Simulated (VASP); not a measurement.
Set up this calculation in VASP 6.6.1, as the native input.

```yaml
Task: single point
Functional: LDA
Potentials_or_basis: VASP PAW LDA potentials, release 64 (Si, O)
Cutoff: 520 eV
k_mesh: 6 × 6 × 6
Occupations: gaussian, width 0.02 eV
Spin: no spin polarisation
Dipole_correction: no
Further_INCAR_settings: ALGO = Normal; EDIFF = 1e-06; NBANDS = 44
```

The structure of SiO2 lies in POSCAR:

```
SiO2
1.0
    0.0000000000      4.6987277972      7.3418642003
    2.3472040734      0.0000000000      7.3418642003
    2.3472040734      4.6334325251     -0.1020252804
Si O
4 8
Direct
    0.5615447245      0.5632226753      0.9359672111
    0.3100665129      0.3166764405      0.6923300632
    0.6884552755      0.6867773247      0.3140327889
    0.9399334871      0.9333235595      0.5576699368
    0.6250000000      0.1250000000      0.6250000000
    0.6250000000      0.6250000000      0.1250000000
    0.6250000000      0.6250000000      0.6250000000
    0.1250000000      0.6250000000      0.6250000000
    0.1899123796      0.8068597989      0.1807223290
    0.8181582604      0.1834409842      0.8102628856
    0.4318417396      0.0665590158      0.4397371144
    0.0600876204      0.4431402011      0.0692776710
```

This cell differs from its parent crystal: shear of c along a, cell held: -3.0 %, then relaxed in part.

One way to write it, as run:

INCAR

```
  PREC = Accurate
  ENCUT = 520
  EDIFF = 1E-6
  ISMEAR = 0
  SIGMA = 0.02
  LREAL = False
  LASPH = True
  NELM = 60
  ALGO = Normal
  ISIF = 2
  LWAVE = False
  LCHARG = True
  LELF = True
  LVHAR = True
  NBANDS = 44
```

KPOINTS

```
Automatic mesh
0
Gamma
  6 6 6
```

Potentials or basis: VASP PAW LDA potentials, release 64 (Si, O).

The run is started by

```bash
$ cat potpaw_LDA.64/Si/POTCAR potpaw_LDA.64/O/POTCAR > POTCAR
$ mpirun -np 1 vasp_std > vasp.out
```

Results of the run:

```
Pressure               : 0.5 GPa
Largest force          : 0.037 eV/Å
Band gap on the k mesh : 5.56 eV
```

Caveat: the cell differs from its parent crystal (shear of c along a, cell held: -3.0 %, then relaxed in part).

Wall time 34 min on 1 thread of AMD EPYC 9755 128-Core Processor, with other jobs on the host, peak memory 0.65 GiB.
